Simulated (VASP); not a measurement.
# La3InB (Pm-3m) in VASP: further runs, part 2 of 2

VASP 6.6.1. Earlier steps stand in the parts before.

### Step 4. Single point, PBE

This run uses another cell than the first one, of 31.48 Å³/atom.

File INCAR:

```
ALGO     = Normal         # electronic algorithm
EDIFF    = 1E-6           # SCF threshold, eV
ENCUT    = 520            # plane-wave cutoff, eV
GGA      = PE             # functional
ISIF     = 2              # what is computed and relaxed
ISMEAR   = -1             # smearing method
LASPH    = True           # aspherical terms in the spheres
LCHARG   = False          # write CHGCAR
LREAL    = False          # projectors in reciprocal space
LWAVE    = False          # write WAVECAR
NBANDS   = 32             # bands
NELM     = 80             # most SCF steps
PREC     = Accurate       # precision mode
SIGMA    = 0.05           # smearing width, eV
```

File KPOINTS:

```
k-points
0
Gamma
  5 5 5
```

File POSCAR:

```
La3InB
1.0
    5.3990747918      0.0000000000      0.0000000000
    0.0000000000      5.3990747918      0.0000000000
    0.0000000000      0.0000000000      5.3990747918
La In B
3 1 1
Direct
    0.0000000000      0.5000000000      0.5000000000
    0.5000000000      0.5000000000      0.0000000000
    0.5000000000      0.0000000000      0.5000000000
    0.0000000000      0.0000000000      0.0000000000
    0.5000000000      0.5000000000      0.5000000000
```

Potentials or basis: VASP PAW PBE potentials, release 64 (La, In_d, B).

Started as:

```
> cat potpaw_PBE.64/La/POTCAR potpaw_PBE.64/In_d/POTCAR potpaw_PBE.64/B/POTCAR > POTCAR
> mpirun -np 1 vasp_std > vasp.out
```

OUTCAR:

```text
EDIFF = 1E-6
   ENCUT = 520
   GGA = PE
   ISIF = 2
   ISMEAR = -1
   LASPH = True
   LREAL = False
   NELM = 80
   PREC = Accurate

 ion  position               nearest neighbor table
   1  0.000  0.500  0.500-   5 2.70   5 2.70   4 3.82   4 3.82   4 3.82   4 3.82
   2  0.500  0.500  0.000-   5 2.70   5 2.70   4 3.82   4 3.82   4 3.82   4 3.82
   3  0.500  0.000  0.500-   5 2.70   5 2.70   4 3.82   4 3.82   4 3.82   4 3.82
   4  0.000  0.000  0.000-   1 3.82   2 3.82   3 3.82   1 3.82   3 3.82   1 3.82   2 3.82   1 3.82
                             2 3.82   3 3.82   3 3.82   2 3.82
   5  0.500  0.500  0.500-   1 2.70   2 2.70   3 2.70   2 2.70   3 2.70   1 2.70

  LATTYP: Found a simple cubic cell.
 ALAT       =     5.3990747918

  Lattice vectors:

 A1 = (   5.3990747918,   0.0000000000,   0.0000000000)
 A2 = (   0.0000000000,   5.3990747918,   0.0000000000)
 A3 = (   0.0000000000,   0.0000000000,   5.3990747918)

Analysis of symmetry for initial positions (statically):
=====================================================================
 Subroutine PRICEL returns:
 Original cell was already a primitive cell.

 Routine SETGRP: Setting up the symmetry group for a
 simple cubic supercell.

 Subroutine GETGRP returns: Found 48 space group operations
 (whereof 48 operations were pure point group operations)
 out of a pool of 48 trial point group operations.

The static configuration has the point symmetry O_h .

Analysis of symmetry for dynamics (positions and initial velocities):
=====================================================================
 Subroutine PRICEL returns:
 Original cell was already a primitive cell.

 Routine SETGRP: Setting up the symmetry group for a
 simple cubic supercell.

 Subroutine GETGRP returns: Found 48 space group operations
 (whereof 48 operations were pure point group operations)
 out of a pool of 48 trial point group operations.

The dynamic configuration has the point symmetry O_h .

 Subroutine INISYM returns: Found 48 space group operations
 (whereof 48 operations are pure point group operations),
 and found     1 'primitive' translations

----------------------------------------------------------------------------------------

                                     Primitive cell

  volume of cell :     157.3831

  direct lattice vectors                    reciprocal lattice vectors
     5.399074792  0.000000000  0.000000000     0.185216919  0.000000000  0.000000000
     0.000000000  5.399074792  0.000000000     0.000000000  0.185216919  0.000000000
     0.000000000  0.000000000  5.399074792     0.000000000  0.000000000  0.185216919

  length of vectors
     5.399074792  5.399074792  5.399074792     0.185216919  0.185216919  0.185216919

  position of ions in fractional coordinates (direct lattice)
     0.000000000  0.500000000  0.500000000
     0.500000000  0.500000000  0.000000000
     0.500000000  0.000000000  0.500000000
     0.000000000  0.000000000  0.000000000
[... 29 lines left out ...]
     0.000000000  0.000000000  0.000000000

 Subroutine IBZKPT returns following result:
 ===========================================

 Found     10 irreducible k-points:

 Following reciprocal coordinates:
            Coordinates               Weight
  0.000000  0.000000  0.000000      1.000000
  0.200000  0.000000  0.000000      6.000000
  0.400000  0.000000  0.000000      6.000000
  0.200000  0.200000  0.000000     12.000000
  0.400000  0.200000  0.000000     24.000000
  0.400000  0.400000  0.000000     12.000000
  0.200000  0.200000  0.200000      8.000000
  0.400000  0.200000  0.200000     24.000000
  0.400000  0.400000  0.200000     24.000000
  0.400000  0.400000  0.400000      8.000000
   k-points           NKPTS =     10   k-points in BZ     NKDIM =     10   number of bands    NBANDS=     32
   number of dos      NEDOS =    301   number of ions     NIONS =      5
   total plane-waves  NPLWV =  64000
   dimension x,y,z NGX =    40 NGY =   40 NGZ =   40
   dimension x,y,z NGXF=    80 NGYF=   80 NGZF=   80
   ions per type =               3   1   1
   NGX,Y,Z   is equivalent  to a cutoff of  12.32, 12.32, 12.32 a.u.
   NGXF,Y,Z  is equivalent  to a cutoff of  24.63, 24.63, 24.63 a.u.
 SYSTEM =  unknown system
   PREC   = accura    normal or accurate (medium, high low for compatibility)
   ISTART =      0    job   : 0-new  1-cont  2-samecut
   ICHARG =      2    charge: 1-file 2-atom 10-const
   ISPIN  =      1    spin polarized calculation?
   LNONCOLLINEAR =      F non collinear calculations
   LSORBIT =      F    spin-orbit coupling
   LASPH  =      T    aspherical Exc in radial PAW
   ENCUT  =  520.0 eV  38.22 Ry    6.18 a.u.  10.04 10.04 10.04*2*pi/ulx,y,z
   NELM   =     80;   NELMIN=  2; NELMDL= -5     # of ELM steps
   EDIFF  = 0.1E-05   stopping-criterion for ELM
   LREAL  =      F    real-space projection
   EDIFFG = 0.1E-04   stopping-criterion for IOM
   NSW    =      0    number of steps for IOM
   IBRION =     -1    ionic relax: 0-MD 1-quasi-New 2-CG
   NFREE  =      0    steps in history (QN), initial steepest desc. (CG)
   ISIF   =      2    stress and relaxation
   ISYM   =      2    0-nonsym 1-usesym 2-fastsym
   POTIM  = 0.5000    time-step for ionic-motion
   TEBEG  =    0.0;   TEEND  =   0.0 temperature during run
   PSTRESS=    0.0 pullay stress
   NELECT =      49.0000    total number of electrons
   NUPDOWN=      -1.0000    fix difference up-down
   EMIN   =  10.00;   EMAX   =-10.00  energy-range for DOS
   EFERMI =   0.00;   METHOD = LEGACY
   ISMEAR =    -1;   SIGMA  =   0.05  broadening in eV -4-tet -1-fermi 0-gaus
   EFERMI_NEDOS =   21; number of points for ismear=-14 and -15
   IALGO  =     38    algorithm
   IMIX   =      4    mixing-type and parameters
     AMIX     =   0.40;   BMIX     =  1.00
     AMIX_MAG =   1.60;   BMIX_MAG =  1.00
  volume/ion in A,a.u.               =      31.48       212.41
  Fermi-wavevector in a.u.,A,eV,Ry     =   1.109569  2.096781 16.750712  1.231143
  Thomas-Fermi vector in A             =   2.246110
   LORBIT       =      0    0 simple, 1 ext, 2 COOP (PROOUT), +10 PAW based schemes
   GGA     = PE    functional components
   LHFCALC =     F    Hartree Fock is set to
   AEXX    =    0.0000 exact exchange contribution
   IVDW    =     0    specifies the selected vdW correction
   LEPSILON=     F    determine dielectric tensor
   LRPA    =     F    only Hartree local field effects (RPA)
 non-spin polarized calculation
  energy-cutoff  :      520.00
  volume of cell :      157.38
 maximum number of plane-waves:      4252
   NGX = 21   NGY = 21   NGZ = 21

 number of electron      48.9999989 magnetization

 Free energy of the ion-electron system (eV)
  ---------------------------------------------------
  ext. energy  EPLUGINS =         0.00000000
  ---------------------------------------------------
  free energy    TOTEN  =       -24.81671469 eV

  energy without entropy =      -24.77110808  energy(sigma->0) =      -24.79391139

 E-fermi :   6.4235     XC(G=0):  -9.4044

 val. band max:        6.3750808427   @ k =   0.2000   0.2000   0.0000
 cond. band min:       6.4358989866   @ k =   0.2000   0.0000   0.0000
 fundamental gap:      0.0608181439
 Fermi energy:         6.4235210189

 k-point     1 :       0.0000    0.0000    0.0000
  band No.  band energies     occupation
      1     -26.0702      2.00000
      2     -25.9081      2.00000
      3     -25.9081      2.00000
      4     -10.1641      2.00000
      5     -10.1641      2.00000
      6     -10.1641      2.00000
[... 339 lines left out ...]
     31       8.3389      0.00000
     32       8.5805      0.00000

------------------------ aborting loop because EDIFF is reached ----------------------------------------

  FORCE on cell =-STRESS in cart. coord.  units (eV):
  Direction    XX          YY          ZZ          XY          YZ          ZX
  --------------------------------------------------------------------------------------
  -------------------------------------------------------------------------------------
  Total       -1.4200238     -1.4200238     -1.4200238      0.0000000      0.0000000      0.0000000
  in kB      -14.4560015    -14.4560015    -14.4560015      0.0000000      0.0000000      0.0000000
  external PRESSURE =     -14.4560015 kB  Pullay stress =       0.0000000 kB

 VOLUME and BASIS-vectors are now :
 -----------------------------------------------------------------------------
  energy-cutoff  :      520.00
  volume of cell :      157.38
      direct lattice vectors                 reciprocal lattice vectors
     5.399074792  0.000000000  0.000000000     0.185216919  0.000000000  0.000000000
     0.000000000  5.399074792  0.000000000     0.000000000  0.185216919  0.000000000
     0.000000000  0.000000000  5.399074792     0.000000000  0.000000000  0.185216919

 POSITION                                       TOTAL-FORCE (eV/Angst)
 -----------------------------------------------------------------------------------
      0.00000      2.69954      2.69954         0.000000      0.000000      0.000000
      2.69954      2.69954      0.00000         0.000000      0.000000      0.000000
      2.69954      0.00000      2.69954         0.000000      0.000000      0.000000
      0.00000      0.00000      0.00000         0.000000      0.000000      0.000000
      2.69954      2.69954      2.69954         0.000000      0.000000      0.000000
 -----------------------------------------------------------------------------------
    total drift:                                0.000000     -0.000000     -0.000000

  FREE ENERGIE OF THE ION-ELECTRON SYSTEM (eV)
  ---------------------------------------------------
  free  energy   TOTEN  =       -24.8167146939 eV

  energy  without entropy=      -24.7711080824  energy(sigma->0) =      -24.79391139
```

Run time: 44 s. Hardware: 1 thread of Intel Xeon Platinum 8488C (Sapphire Rapids), shared host; peak memory 0.27 GiB.

What came out:

```
Free energy            : -24.8167 eV
Pressure               : -1.4 GPa
Band gap on the k mesh : zero (an odd number of electrons rules out a gap without spin polarisation)
```

Levels at points of the mesh, in eV from the Fermi level:
```tsv
k point	band 20	band 21	band 22	band 23	band 24	band 25	band 26	band 27	band 28	band 29
(0.00, 0.00, 0.00)	-0.29	-0.29	-0.21	-0.21	-0.21	0.79	0.79	0.79	1.11	1.11
```

Caveat: spin-orbit coupling is left out, which moves the levels of the heavy elements.

### Step 5. Single point, PBE

This run uses another cell than the first one, of 28.45 Å³/atom.

File INCAR:

```
SYSTEM = La3InB
ALGO = Normal
EDIFF = 1E-7
ENCUT = 520
GGA = PE
ISIF = 2
ISMEAR = -1
LASPH = .True.
LCHARG = .False.
LREAL = .False.
LWAVE = .False.
NBANDS = 32
NELM = 60
PREC = Accurate
SIGMA = 0.05
```

File KPOINTS:

```
k-points
0
Gamma
  5 5 5
  0 0 0
```

POSCAR: that of step 4 with these lines changed.

```diff
@@ -2,5 +2,5 @@
 1.0
-    5.3990747918      0.0000000000      0.0000000000
-    0.0000000000      5.3990747918      0.0000000000
-    0.0000000000      0.0000000000      5.3990747918
+    5.2201644145      0.0000000000      0.0000000000
+    0.0000000000      5.2201644145      0.0000000000
+    0.0000000000      0.0000000000      5.2201644145
 La In B
```

Started as:

```
> cat potpaw_PBE.64/La/POTCAR potpaw_PBE.64/In_d/POTCAR potpaw_PBE.64/B/POTCAR > POTCAR
> mpirun -np 1 vasp_std > vasp.out
```

Run time: 81 s. Hardware: 1 thread of Intel Xeon 8481C, shared host; peak memory 0.27 GiB.

It converged, with:

```yaml
Free_energy: -24.7330 eV
Pressure: 3.5 GPa
Band_gap_on_the_k_mesh: zero (an odd number of electrons rules out a gap without spin polarisation)
```

Levels at points of the mesh, in eV from the Fermi level:
| k point | band 22 | band 23 | band 24 | band 25 | band 26 | band 27 |
| --- | --- | --- | --- | --- | --- | --- |
| (0.00, 0.00, 0.00) | -0.35 | -0.35 | -0.35 | 1.00 | 1.00 | 1.00 |

Caveat: the cell stands under pressure; spin-orbit coupling is left out, which moves the levels of the heavy elements.

### Step 6. Single point, PBE

This run uses another cell than the first one, of 29.66 Å³/atom.

File INCAR:

```
SYSTEM = La3InB
PREC = Accurate
ENCUT = 520
EDIFF = 1E-6
ISMEAR = -1
SIGMA = 0.05
LREAL = .FALSE.
LASPH = .TRUE.
NELM = 80
ALGO = Normal
ISIF = 2
LWAVE = .FALSE.
LCHARG = .TRUE.
GGA = PE
LELF = .TRUE.
LVHAR = .TRUE.
NBANDS = 32
```

File KPOINTS:

```
regular mesh
0
G
  5 5 5
  0 0 0
```

POSCAR: that of step 5 with these lines changed.

```diff
@@ -2,5 +2,5 @@
 1.0
-    5.2201644145      0.0000000000      0.0000000000
-    0.0000000000      5.2201644145      0.0000000000
-    0.0000000000      0.0000000000      5.2201644145
+    5.2931831640      0.0000000000      0.0000000000
+    0.0000000000      5.2931831640      0.0000000000
+    0.0000000000      0.0000000000      5.2931831640
 La In B
```

Potentials or basis: VASP PAW PBE potentials, release 64 (La, In_d, B).

Started as:

```
> cat potpaw_PBE.64/La/POTCAR potpaw_PBE.64/In_d/POTCAR potpaw_PBE.64/B/POTCAR > POTCAR
> mpirun -np 1 vasp_std > vasp.out
```

It took 48 s on 1 thread of Intel Xeon 8481C, shared host; peak memory 0.27 GiB.

It converged, with:

| Item | Value |
| --- | --- |
| Free energy | -24.8236 eV |
| Pressure | 1.3 GPa |
| Band gap on the k mesh | zero (an odd number of electrons rules out a gap without spin polarisation) |

Levels at points of the mesh, in eV from the Fermi level:
| k point | band 20 | band 21 | band 22 | band 23 | band 24 | band 25 | band 26 | band 27 | band 28 | band 29 |
| --- | --- | --- | --- | --- | --- | --- | --- | --- | --- | --- |
| (0.00, 0.00, 0.00) | -0.34 | -0.34 | -0.29 | -0.29 | -0.29 | 0.91 | 0.91 | 0.91 | 1.15 | 1.15 |

Caveat: spin-orbit coupling is left out, which moves the levels of the heavy elements.

### Step 7. Overview

| cell | gap on the mesh (eV) | pressure (GPa) |
| --- | --- | --- |
| a = 5.433 Å, 5 atoms | none | -2.2 |
| a = 5.329 Å, 5 atoms | none | 0.3 |
| a = 5.399 Å, 5 atoms | none | -1.4 |
| a = 5.220 Å, 5 atoms | none | 3.5 |
| a = 5.293 Å, 5 atoms | none | 1.3 |

Alike in all rows: task single point; level PBE; potentials or basis VASP PAW PBE potentials, release 64 (La, In_d, B); no spin polarisation; k mesh 5 × 5 × 5; cutoff (eV) 520; smearing fermi-dirac 0.05 eV.

Caveats: spin-orbit coupling is left out, which moves the levels of the heavy elements; the cell stands under pressure (at least some runs).

Absolute energies hang on the potentials; compare differences alone.

The gap in the log of VASP goes by the Fermi energy; the results here count the filled bands.